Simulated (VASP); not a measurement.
# Si2Ni (Fm-3m) in VASP: notebook

Si2Ni is run at these levels: LDA, PBE+U; tasks: elastic constants, relaxation of cell and atoms.

Program: VASP 6.6.1. These are calculated values, not measurements. Logs are shortened: lines on timing, memory, paths and dates and some standing lists are left out, and cuts for length are marked.

**1. The cell of the first run**

The structure is cubic, space group Fm-3m (No. 225). Conventional cell: a = 5.406 Å, b = 5.406 Å, c = 5.406 Å, α = 90.00°, β = 90.00°, γ = 90.00°. Within 3.1 Å of Ni (site symmetry m-3m) lie 8 Si at 2.34 Å. Si (site symmetry -43m) has 4 Ni at 2.34 Å and 6 Si at 2.70 Å within 3.1 Å.

**2. Elastic constants, LDA, collinear spin, ferromagnetic start**

The input, INCAR:

```
SYSTEM = Si2Ni
ALGO = Normal
EDIFF = 1E-8
ENCUT = 600
IBRION = 6
ISIF = 3
ISMEAR = -1
ISPIN = 2
LASPH = .TRUE.
LCHARG = .FALSE.
LMAXMIX = 4
LORBIT = 11
LREAL = .FALSE.
LWAVE = .FALSE.
MAGMOM = 1 0 0
NBANDS = 20
NELM = 150
NFREE = 2
NSW = 1
POTIM = 0.015
PREC = Accurate
SIGMA = 0.05
```

The input, KPOINTS:

```
k-points
0
G
  7 7 7
  0 0 0
```

The input, POSCAR:

```
Si2Ni
1.0
    0.0000000000      2.7030000000      2.7030000000
    2.7030000000      0.0000000000      2.7030000000
    2.7030000000      2.7030000000      0.0000000000
Ni Si
1 2
Direct
    0.0000000000      0.0000000000      0.0000000000
    0.7500000000      0.7500000000      0.7500000000
    0.2500000000      0.2500000000      0.2500000000
```

Potentials or basis: VASP PAW LDA potentials, release 64 (Ni, Si).

The run is started by

```console
> cat potpaw_LDA.64/Ni/POTCAR potpaw_LDA.64/Si/POTCAR > POTCAR
> mpirun -np 1 vasp_std > vasp.out
```

OUTCAR:

```text
SYSTEM = Si2Ni
   EDIFF = 1E-8
   ENCUT = 600
   IBRION = 6
   ISIF = 3
   ISMEAR = -1
   ISPIN = 2
   LASPH = .TRUE.
   LORBIT = 11
   LREAL = .FALSE.
   NELM = 150
   NFREE = 2
   NSW = 1
   POTIM = 0.015
   PREC = Accurate

 ion  position               nearest neighbor table
   1  0.000  0.000  0.000-   2 2.34   2 2.34   3 2.34   3 2.34   2 2.34   2 2.34   3 2.34   3 2.34

   2  0.750  0.750  0.750-   1 2.34   1 2.34   1 2.34   1 2.34   3 2.70   3 2.70   3 2.70   3 2.70
                             3 2.70   3 2.70
   3  0.250  0.250  0.250-   1 2.34   1 2.34   1 2.34   1 2.34   2 2.70   2 2.70   2 2.70   2 2.70
                             2 2.70   2 2.70

  LATTYP: Found a face centered cubic cell.
 ALAT       =     5.4060000000

  Lattice vectors:

 A1 = (   0.0000000000,   2.7030000000,   2.7030000000)
 A2 = (   2.7030000000,   0.0000000000,   2.7030000000)
 A3 = (   2.7030000000,   2.7030000000,   0.0000000000)

Analysis of symmetry for initial positions (statically):
=====================================================================
 Subroutine PRICEL returns:
 Original cell was already a primitive cell.

 Routine SETGRP: Setting up the symmetry group for a
 face centered cubic supercell.

 Subroutine GETGRP returns: Found 48 space group operations
 (whereof 48 operations were pure point group operations)
 out of a pool of 48 trial point group operations.

The static configuration has the point symmetry O_h .

Analysis of symmetry for dynamics (positions and initial velocities):
=====================================================================
 Subroutine PRICEL returns:
 Original cell was already a primitive cell.

 Routine SETGRP: Setting up the symmetry group for a
 face centered cubic supercell.

 Subroutine GETGRP returns: Found 48 space group operations
 (whereof 48 operations were pure point group operations)
 out of a pool of 48 trial point group operations.

The dynamic configuration has the point symmetry O_h .

Analysis of structural, dynamic, and magnetic symmetry:
=====================================================================
 Subroutine PRICEL returns:
 Original cell was already a primitive cell.

 Routine SETGRP: Setting up the symmetry group for a
 face centered cubic supercell.

 Subroutine GETGRP returns: Found 48 space group operations
 (whereof 48 operations were pure point group operations)
 out of a pool of 48 trial point group operations.

The overall configuration has the point symmetry O_h .

 Subroutine INISYM returns: Found 48 space group operations
 (whereof 48 operations are pure point group operations),
 and found     1 'primitive' translations

----------------------------------------------------------------------------------------

                                     Primitive cell

  volume of cell :      39.4974

  direct lattice vectors                    reciprocal lattice vectors
     0.000000000  2.703000000  2.703000000    -0.184979652  0.184979652  0.184979652
     2.703000000  0.000000000  2.703000000     0.184979652 -0.184979652  0.184979652
     2.703000000  2.703000000  0.000000000     0.184979652  0.184979652 -0.184979652

  length of vectors
     3.822619259  3.822619259  3.822619259     0.320394156  0.320394156  0.320394156

  position of ions in fractional coordinates (direct lattice)
     0.000000000  0.000000000  0.000000000
     0.750000000  0.750000000  0.750000000
     0.250000000  0.250000000  0.250000000

  ion indices of the primitive-cell ions
[... 130 lines left out ...]
  in kB      -50.4288597    -50.4288597    -50.4288597      0.0000000      0.0000000      0.0000000
  external PRESSURE =     -50.4288597 kB  Pullay stress =       0.0000000 kB
[... 96 lines left out ...]
  FREE ENERGIE OF THE ION-ELECTRON SYSTEM (eV)
  ---------------------------------------------------
  free  energy   TOTEN  =       -19.9127581176 eV

  energy  without entropy=      -19.9066863861  energy(sigma->0) =      -19.90972225

[... ionic steps 4 to 14 ...]

--------------------------------------- Ionic step       15  -------------------------------------------

 number of electron      18.0000002 magnetization      -0.0000000

 number of electron      18.0000002 magnetization       0.0000000
[... 75 lines left out ...]
 number of electron      18.0000004 magnetization      -0.0000000

 number of electron      18.0000004 magnetization       0.0000000

 Free energy of the ion-electron system (eV)
  ---------------------------------------------------
  ext. energy  EPLUGINS =         0.00000000
  ---------------------------------------------------
  free energy    TOTEN  =       -19.89840896 eV

  energy without entropy =      -19.89144357  energy(sigma->0) =      -19.89492627

 E-fermi :  10.2535     XC(G=0): -11.7574

 val. band max:       10.2134150507   @ k =   0.0000  -0.4286   0.4286
 cond. band min:      10.2662631051   @ k =   0.1429  -0.2857  -0.2857
 fundamental gap:      0.0528480544
 Fermi energy:        10.2535367473

 spin component 1

 k-point     1 :       0.0000    0.0000    0.0000
  band No.  band energies     occupation
      1      -3.4535      1.00000
      2       5.1050      1.00000
      3       5.1139      1.00000
      4       5.1243      1.00000
      5       6.8078      1.00000
      6       6.8083      1.00000
[... 541 lines left out ...]
     19      21.0112      0.00000
     20      24.5288      0.00000

 [... further k-points ...]

 spin component 2

 k-point     1 :       0.0000    0.0000    0.0000
  band No.  band energies     occupation
      1      -3.4535      1.00000
      2       5.1050      1.00000
      3       5.1139      1.00000
      4       5.1243      1.00000
      5       6.8078      1.00000
      6       6.8083      1.00000
[... 541 lines left out ...]
     19      21.0112      0.00000
     20      24.5288      0.00000

 [... further k-points ...]
[... 5 lines left out ...]
  --------------------------------------------------------------------------------------
  -------------------------------------------------------------------------------------
  Total       -1.2392304     -1.2412224     -1.2412224      0.0000000     -0.0966660      0.0000000
  in kB      -50.2683361    -50.3491385    -50.3491385      0.0000000     -3.9211748      0.0000000
  external PRESSURE =     -50.3222044 kB  Pullay stress =       0.0000000 kB
[... 18 lines left out ...]
  FREE ENERGIE OF THE ION-ELECTRON SYSTEM (eV)
  ---------------------------------------------------
  free  energy   TOTEN  =       -19.8984089635 eV

  energy  without entropy=      -19.8914435732  energy(sigma->0) =      -19.89492627

 INTERNAL STRAIN TENSORS FROM STRAINED CELLS
 ============================================

 INTERNAL STRAIN TENSOR FOR ION    1 for displacements in x,y,z  (eV/Angst):
          X           Y           Z          XY          YZ          ZX
  --------------------------------------------------------------------------------
  x     0.00000     0.00000     0.00000     0.00000    -0.00000     0.00000
  y     0.00000     0.00000     0.00000    -0.00000    -0.00000     0.00000
  z     0.00000     0.00000     0.00000    -0.00000     0.00000     0.00000

 INTERNAL STRAIN TENSORS FROM DISPLACED ATOMS
 ============================================

 INTERNAL STRAIN TENSOR FOR ION    1 for displacements in x,y,z  (eV/Angst):
          X           Y           Z          XY          YZ          ZX
  --------------------------------------------------------------------------------
  x     0.00000     0.00000     0.00000     0.00000     0.00000     0.00000
  y     0.00000     0.00000     0.00000     0.00000     0.00000     0.00000
  z     0.00000     0.00000     0.00000     0.00000     0.00000     0.00000

 INTERNAL STRAIN TENSOR FOR ION    3 for displacements in x,y,z  (eV/Angst):
          X           Y           Z          XY          YZ          ZX
  --------------------------------------------------------------------------------
  x    -0.00000    -0.00000    -0.00000     0.00000    -6.44112     0.00000
  y    -0.00000    -0.00000    -0.00000     0.00000     0.00000    -6.44112
  z    -0.00000    -0.00000    -0.00000    -6.44112     0.00000     0.00000

 Eigenvectors and eigenvalues of the dynamical matrix
 ----------------------------------------------------

   1 f  =    9.719711 THz    61.070746 2PiTHz  324.214665 cm-1    40.197477 meV
             X         Y         Z           dx          dy          dz
      0.000000  0.000000  0.000000    -0.000000   -0.000000   -0.000000
      4.054500  4.054500  4.054500    -0.700866    0.093700    0.002724
      1.351500  1.351500  1.351500     0.700866   -0.093700   -0.002724
[... 43 lines left out ...]
   9 f/i=    0.000498 THz     0.003131 2PiTHz    0.016620 cm-1     0.002061 meV
             X         Y         Z           dx          dy          dz
      0.000000  0.000000  0.000000    -0.001858    0.013570   -0.714651
      4.054500  4.054500  4.054500    -0.001286    0.009388   -0.494422
      1.351500  1.351500  1.351500    -0.001286    0.009388   -0.494422

--------------------------------------------------------------------------------------------------------

 ELASTIC MODULI CONTR FROM IONIC RELAXATION (kBar)
 Direction    XX          YY          ZZ          XY          YZ          ZX
 --------------------------------------------------------------------------------
 XX          -0.0000     -0.0000     -0.0000     -0.0000     -0.0000     -0.0000
 YY          -0.0000     -0.0000     -0.0000     -0.0000     -0.0000     -0.0000
 ZZ          -0.0000     -0.0000     -0.0000     -0.0000     -0.0000     -0.0000
 XY          -0.0000     -0.0000     -0.0000   -310.0388     -0.0000     -0.0000
 YZ          -0.0000     -0.0000     -0.0000     -0.0000   -310.0388      0.0000
 ZX          -0.0000     -0.0000     -0.0000     -0.0000      0.0000   -310.0388
 --------------------------------------------------------------------------------

 TOTAL ELASTIC MODULI (kBar)
 Direction    XX          YY          ZZ          XY          YZ          ZX
 --------------------------------------------------------------------------------
 XX        1875.4902   1393.1626   1393.1626     -0.0000     -0.0000      0.0000
 YY        1393.1626   1875.4902   1393.1626     -0.0000      0.0000      0.0000
 ZZ        1393.1626   1393.1626   1875.4902      0.0000     -0.0000     -0.0000
 XY          -0.0000     -0.0000      0.0000    915.8191     -0.0000     -0.0000
 YZ          -0.0000      0.0000     -0.0000     -0.0000    915.8191      0.0000
 ZX           0.0000      0.0000     -0.0000     -0.0000      0.0000    915.8191
 --------------------------------------------------------------------------------

 total charge

# of ion       s       p       d       tot
------------------------------------------
    1        0.563   0.805   8.469   9.837
    2        0.747   0.851   0.000   1.597
    3        0.747   0.851   0.000   1.597
--------------------------------------------------
tot          2.056   2.506   8.469  13.031

 magnetization (x)

# of ion       s       p       d       tot
------------------------------------------
    1       -0.000  -0.000  -0.000  -0.000
    2        0.000   0.000   0.000   0.000
    3        0.000   0.000   0.000   0.000
--------------------------------------------------
tot          0.000   0.000  -0.000  -0.000
```

Wall time 17 min (1 thread of Intel Xeon 8259CL, shared host); peak memory 0.38 GiB.

What came out:

* Net moment: 0.00 μB per cell
* Valence electrons inside the program's atomic spheres: Ni 9.84; Si 1.60
* Elastic constants C11, C12, C44: 183, 134, 92 GPa
* Voigt bulk modulus: 150 GPa
* Highest phonon frequency at Γ: 324 cm⁻¹

Phonon frequencies in cm⁻¹ (negative: imaginary):
| q point | frequencies |
| --- | --- |
| (0.000, 0.000, 0.000) | 0 0 0 298 298 298 324 324 324 |

Elastic tensor in Voigt notation (GPa, in the Cartesian axes of the cell as first typed):
```
183 134 134   0   0   0
134 183 134   0   0   0
134 134 183   0   0   0
  0   0   0  92   0   0
  0   0   0   0  92   0
  0   0   0   0   0  92
```

Clamped-ion elastic tensor (GPa):
```
183 134 134   0   0   0
134 183 134   0   0   0
134 134 183   0   0   0
  0   0   0 123   0   0
  0   0   0   0 123   0
  0   0   0   0   0 123
```

Pressure term: the cell is under a tension of 5.0 GPa (a pressure of −5.0 GPa), the mean of the first three numbers on OUTCAR's first "in kB" line. With IBRION = 6, VASP's tables follow a convention in which the nine constants of the upper-left block (C11, C12, …, C33) lack the cell's pressure, while stability, moduli and sound speeds follow from the slopes of stress against strain, which include it. So 5.0 GPa was taken from those nine, and the others, such as C44, are unchanged. That makes C11 183 GPa in place of 188, and the Voigt bulk modulus 150 GPa in place of 155. The table in the OUTCAR excerpt is as VASP printed it.

Caveat: the cell is under stress, which shifts elastic constants; the moments typed at the start vanished in this run.

**3. Relaxation of cell and atoms, PBE+U, collinear spin, ferromagnetic start**

The input, INCAR:

```
SYSTEM = Si2Ni
PREC = Accurate
ENCUT = 690
EDIFF = 1E-7
ISMEAR = -1
SIGMA = 0.05
LREAL = .False.
LASPH = .True.
NELM = 200
ALGO = Normal
ISIF = 3
LWAVE = .False.
LCHARG = .False.
ISPIN = 2
MAGMOM = 1 0 0
LORBIT = 11
LMAXMIX = 4
LDAU = .True.
LDAUTYPE = 2
LDAUL = 2 -1
LDAUU = 5 0
LDAUJ = 0 0
LDAUPRINT = 1
GGA = PE
IBRION = 2
NSW = 60
EDIFFG = -0.01
GGA_COMPAT = .False.
NELMIN = 4
```

The input, KPOINTS:

```
regular mesh
0
Gamma
  9 9 9
  0 0 0
```

POSCAR is that of step 2.

Potentials or basis: VASP PAW PBE potentials, release 64 (Ni_sv_GW, Si).

The run is started by

```console
> cat potpaw_PBE.64/Ni_sv_GW/POTCAR potpaw_PBE.64/Si/POTCAR > POTCAR
> mpirun -np 1 vasp_std > vasp.out
```

Run time: 2.9 min. Hardware: 1 thread of Intel Xeon Platinum 8488C (Sapphire Rapids), shared host; peak memory 0.3 GiB.

The run converged. Its results:

```
Free energy                                           : -14.2745 eV
Relaxed volume                                        : 13.40 Å³/atom
Relaxed cell                                          : a = 3.845 Å, b = 3.845 Å, c = 3.845 Å, α = 60.00°, β = 60.00°, γ = 60.00°
Space group after relaxing (to 0.1 Å)                 : Fm-3m (No. 225)
Energy gained by relaxing                             : 1.9 meV/atom
Ionic steps                                           : 3
Pressure after relaxing                               : 0.0 GPa
Band gap on the k mesh                                : zero (filled and empty bands overlap)
Net moment                                            : 0.00 μB per cell
Valence electrons inside the program's atomic spheres : Ni 16.66; Si 1.58
```

Step by step:
```tsv
step	energy change (eV)	largest force (eV/Å)	pressure (GPa)	volume (Å³)
1	0.0000	0.0000	2.66	39.50
2	-0.0021	0.0000	-2.02	40.76
3	-0.0057	0.0000	0.01	40.19
```

Final structure:
```cif
data_structure
_symmetry_space_group_name_H-M 'P 1'
_symmetry_Int_Tables_number 1
_cell_length_a 3.8449
_cell_length_b 3.8449
_cell_length_c 3.8449
_cell_angle_alpha 60.000
_cell_angle_beta 60.000
_cell_angle_gamma 60.000
_cell_volume 40.19
loop_
_atom_site_label
_atom_site_type_symbol
_atom_site_fract_x
_atom_site_fract_y
_atom_site_fract_z
_atom_site_occupancy
Ni1 Ni 0.00000 0.00000 0.00000 1
Si1 Si 0.75000 0.75000 0.75000 1
Si2 Si 0.25000 0.25000 0.25000 1
```

Levels at points of the mesh, in eV from the Fermi level:
Spin up:
| k point | band 11 | band 12 | band 13 | band 14 | band 15 | band 16 |
| --- | --- | --- | --- | --- | --- | --- |
| (0.00, 0.00, 0.00) | -0.40 | 1.69 | 1.69 | 1.69 | 2.49 | 2.49 |
Spin down:
```
           k point  band 10  band 11  band 12  band 13  band 14  band 15  band 16  band 17
(0.00, 0.00, 0.00)    -3.88    -0.40     1.69     1.69     1.69     2.49     2.49     2.49
```

Eigenvalues of the final occupation matrices:
| site | spin | trace | eigenvalues |
| --- | --- | --- | --- |
| site 1 d | 1 | 4.00 | 0.77 0.77 0.77 0.85 0.85 |
| site 1 d | 2 | 4.00 | 0.77 0.77 0.77 0.85 0.85 |

Caveat: the moments typed at the start vanished in this run; the U is typed as a test and isn't derived for this compound. The state reached can hang on the start; a lower one may exist.

The gap in the log of VASP goes by the Fermi energy; the results here count the filled bands.